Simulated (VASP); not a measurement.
Zn5CdS6:

```xyz
12
Lattice="3.8407 0.0000 0.0000 -1.9203 3.3261 0.0000 0.0000 0.0000 18.7045" Properties=species:S:1:pos:R:3 pbc="T T T"
Zn    0.0000    2.2174    0.0000
Zn    0.0000    2.2174   12.4697
Zn    1.9203    1.1087    3.1174
Zn    1.9203    1.1087    9.3523
Zn    1.9203    1.1087   15.5871
Cd    0.0000    2.2174    6.2348
S     0.0000    2.2174    2.3381
S     0.0000    2.2174    8.5729
S     0.0000    2.2174   14.8077
S     1.9203    1.1087    5.4555
S     1.9203    1.1087   11.6903
S     1.9203    1.1087   17.9252
```

| Item | Value |
| --- | --- |
| Program | VASP 6.6.1 |
| Task | relaxation of cell and atoms |
| Functional | PBE |
| Potentials or basis | VASP PAW PBE potentials, release 64 (Zn, Cd, S) |
| Cutoff | 600 eV |
| k mesh | 6 × 6 × 1 |
| Occupations | gaussian, width 0.1 eV |
| Spin | no spin polarisation |

At the start: pressure 5.5 GPa; volume 19.91 Å³/atom.

Task: How do energy, volume and symmetry change on relaxing?

Result: Over 14 steps the energy falls by 52.3 meV/atom and the volume is 21.18 Å³/atom (+6.4 %); space group P3m1 (No. 156, to 0.1 Å) before and after.

Step by step:
```tsv
step	energy change (eV)	largest force (eV/Å)	pressure (GPa)	volume (Å³)
1	0.0000	1.9806	5.50	238.94
2	-0.4260	0.5595	-1.90	263.36
3	-0.4487	0.7840	-0.66	258.37
4	-0.5053	0.4402	-0.35	256.52
5	-0.5429	0.6172	0.26	253.63
6	-0.5792	0.2857	0.06	253.93
7	-0.5891	0.2931	-0.08	254.20
8	-0.6047	0.2234	0.01	253.80
9	-0.6076	0.2991	0.08	253.51
10	-0.6211	0.1509	-0.01	253.81
11	-0.6245	0.0967	-0.08	254.05
12	-0.6269	0.0483	0.14	253.36
13	-0.6269	0.0494	0.12	253.33
14	-0.6274	0.0201	-0.11	254.21
```

Final structure:
```xyz
12
Lattice="3.8996 0.0000 0.0000 -1.9498 3.3772 0.0000 0.0000 0.0000 19.3028" Properties=species:S:1:pos:R:3 pbc="T T T"
Zn    0.0000    2.2514   19.2219
Zn    0.0000    2.2514   12.9526
Zn    1.9498    1.1257    3.0468
Zn    1.9498    1.1257    9.8205
Zn    1.9498    1.1257   16.0878
Cd    0.0000    2.2514    6.4913
S     0.0000    2.2514    2.2837
S     0.0000    2.2514    9.0463
S     0.0000    2.2514   15.3159
S     1.9498    1.1257    5.3981
S     1.9498    1.1257   12.1805
S     1.9498    1.1257   18.4483
```

Cost: the PBE cell relaxation behind this (12 atoms in its input) took 26 min of wall time on one MPI rank of Intel Xeon Platinum 8375C (Ice Lake). Launch command: `mpirun -np 1 vasp_std > vasp.out`. The host was shared with other jobs, which can slow a run.
